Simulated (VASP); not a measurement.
Wanted: the native input for a VASP 6.6.1 run.

```
Task                   : relaxation of cell and atoms
Functional             : PBE
Potentials or basis    : VASP PAW PBE potentials, release 64 (Mg, Ir, C)
Cutoff                 : 600 eV
k mesh                 : 3 × 3 × 3
Occupations            : gaussian, width 0.2 eV
Spin                   : no spin polarisation
Dipole correction      : no
Further INCAR settings : ALGO = Normal; EDIFF = 1e-07; IBRION = 2; EDIFFG = -0.08; NSW = 36; ISIF = 3
```

The structure of MgIr4C3 lies in POSCAR:

```
MgIr4C3
1.0
    5.0060881000      0.0000000000      0.0000000000
    0.0000000000      5.0060881000      0.0000000000
    0.0000000000      0.0000000000      5.0060881000
Mg Ir C
1 4 3
Direct
    0.0000000000      0.0000000000      0.0000000000
    0.2425999900      0.2425999900      0.2425999900
    0.2425999900      0.7574000100      0.7574000100
    0.7574000100      0.7574000100      0.2425999900
    0.7574000100      0.2425999900      0.7574000100
    0.5000000000      0.0000000000      0.0000000000
    0.0000000000      0.5000000000      0.0000000000
    0.0000000000      0.0000000000      0.5000000000
```

The cell was generated, and may not be a known phase.

These files were run (other wordings do the same):

INCAR

```
SYSTEM = MgIr4C3
ALGO = Normal
EDIFF = 1E-7
EDIFFG = -0.08
ENCUT = 600
GGA = PE
GGA_COMPAT = .FALSE.
IBRION = 2
ISIF = 3
ISMEAR = 0
LASPH = .TRUE.
LCHARG = .FALSE.
LREAL = .FALSE.
LWAVE = .FALSE.
NELM = 120
NELMIN = 4
NSW = 36
PREC = Accurate
SIGMA = 0.2
```

KPOINTS

```
k-points
0
G
  3 3 3
  0 0 0
```

Potentials or basis: VASP PAW PBE potentials, release 64 (Mg, Ir, C).

The run is started by

```sh
$ cat potpaw_PBE.64/Mg/POTCAR potpaw_PBE.64/Ir/POTCAR potpaw_PBE.64/C/POTCAR > POTCAR
$ mpirun -np 1 vasp_std > vasp.out
```

Results of the run:

| Property | Result |
| --- | --- |
| Relaxed volume | 12.52 Å³/atom |
| Relaxed cell | a = 4.644 Å, b = 4.644 Å, c = 4.644 Å, α = 90.00°, β = 90.00°, γ = 90.00° |
| Space group after relaxing (to 0.1 Å) | P-43m (No. 215) |
| Energy gained by relaxing | 747.5 meV/atom |
| Ionic steps | 8 |
| Pressure after relaxing | 0.6 GPa |
| Band gap on the k mesh | zero (bands 25 and 26 overlap by 0.89 eV) |

Caveat: the k points lie up to 0.45 Å⁻¹ apart in the final cell, too coarse for converged energies and pressures of a metal; the volume moved by over 15 % at a fixed basis, so the end points are rough; spin-orbit coupling is left out, which moves the levels of the heavy elements.

Run time: 4.1 min on 1 thread of Intel Xeon 8481C, on a shared host, peak memory 0.26 GiB.
